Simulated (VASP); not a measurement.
Set up this calculation in VASP 6.6.1, as the native input.

```
Task                   : single point
Functional             : PBE
Potentials or basis    : VASP PAW PBE potentials, release 64 (Mg, Se)
Cutoff                 : 600 eV
k mesh                 : 7 × 7 × 10
Occupations            : fermi-dirac, width 0.05 eV
Spin                   : no spin polarisation
Dipole correction      : no
Further INCAR settings : ALGO = Normal; EDIFF = 1e-06; NBANDS = 11
```

The structure of MgSe lies in POSCAR:

```
MgSe
1.0
    4.4902595100      0.0000000000      0.0000000000
   -2.2451297500      3.8886788000      0.0000000000
    0.0000000000      0.0000000000      2.7588116000
Mg Se
1 1
Direct
    0.0000000000      0.0000000000      0.0000000000
    0.6666666700      0.3333333300      0.5000000000
```

The cell was built from a structure type or drawn by symmetry, and may not be a known phase.

These files were run (other wordings do the same):

INCAR

```
  PREC = Accurate
  ENCUT = 600
  EDIFF = 1E-6
  ISMEAR = -1
  SIGMA = 0.05
  LREAL = F
  LASPH = T
  NELM = 120
  ALGO = Normal
  ISIF = 2
  LWAVE = F
  LCHARG = F
  GGA = PE
  NBANDS = 11
  GGA_COMPAT = F
```

KPOINTS

```
Automatic mesh
0
Gamma
  7 7 10
```

Potentials or basis: VASP PAW PBE potentials, release 64 (Mg, Se).

Run with:

```bash
$ cat potpaw_PBE.64/Mg/POTCAR potpaw_PBE.64/Se/POTCAR > POTCAR
$ mpirun -np 1 vasp_std > vasp.out
```

Results of the run:

| Item | Value |
| --- | --- |
| Pressure | 2.7 GPa |
| Band gap on the k mesh | zero (bands 4 and 5 overlap by 2.54 eV) |

Wall time 19 s on 1 thread of Intel(R) Xeon(R) Platinum 8259CL CPU @ 2.50GHz (Skylake/Cascade Lake), on a shared host, peak memory 0.19 GiB.
